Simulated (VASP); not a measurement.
## Ni: single point with PBEsol

The system is Ni.

```xyz
1
Lattice="-1.3837 1.3837 1.3976 1.3837 -1.3837 1.3976 1.3837 1.3837 -1.3976" Properties=species:S:1:pos:R:3 pbc="T T T"
Ni    0.0000    0.0000    0.0000
```

This cell differs from its parent crystal: strain +0.0100 x Voigt [0, 0, 1, 0, 0, 0].

| Quantity | Value |
| --- | --- |
| Program | VASP 6.6.1 |
| Task | single point |
| Functional | PBEsol |
| Potentials or basis | VASP PAW PBE potentials, release 64 (Ni) |
| Cutoff | 520 eV |
| k mesh | 24 × 24 × 24 |
| Occupations | gaussian, width 0.15 eV |
| Spin | collinear spin, ferromagnetic start |
| Starting moments | [0.5] μB |
| Dipole correction | no |
| Further INCAR settings | ALGO = Normal; EDIFF = 1e-06; NBANDS = 15 |

```json
{
 "Pressure": "-4.8 GPa",
 "Net moment": "0.53 μB per cell",
 "Site moments": "Ni +0.53 μB",
 "Valence electrons inside the program's atomic spheres": "Ni 9.35"
}
```

Stress tensor (GPa, compression positive):
```
-5.06  0.00  0.00
 0.00 -5.06  0.00
 0.00  0.00 -4.28
```

Levels at points of the mesh, in eV from the Fermi level:
Spin up:
```tsv
k point	band 2	band 3	band 4	band 5	band 6	band 7	band 8	band 9
(0.00, 0.00, 0.00)	-2.32	-2.32	-2.27	-0.90	-0.84	26.45	26.68	26.68
(0.50, 0.00, 0.00)	-3.23	-0.97	-0.71	0.00	0.19	6.56	19.31	20.33
(0.50, 0.50, 0.00)	-3.29	-0.90	-0.70	0.00	0.27	6.68	19.06	20.02
(0.50, 0.50, 0.50)	-4.27	-0.24	-0.23	-0.23	9.57	9.97	9.97	15.71
```
Spin down:
```
           k point  band 3  band 4  band 5  band 6  band 7  band 8
(0.00, 0.00, 0.00)   -1.71   -1.66   -0.41   -0.35   26.38   26.62
(0.50, 0.00, 0.00)   -0.43   -0.21    0.18    0.70    6.90   19.27
(0.50, 0.50, 0.00)   -0.37   -0.19    0.26    0.71    7.00   19.03
(0.50, 0.50, 0.50)    0.45    0.47    0.47    9.61   10.01   10.01
```

Wall time 2.5 min on 1 thread of AMD EPYC 9R45 96-Core Processor (Zen 5) (shared host), peak memory 0.32 GiB.

Caveat: the cell differs from its parent crystal (strain +0.0100 x Voigt [0, 0, 1, 0, 0, 0]); the cell stands under tension; the PAW data sets were made with another functional, which shifts forces and pressure a little.
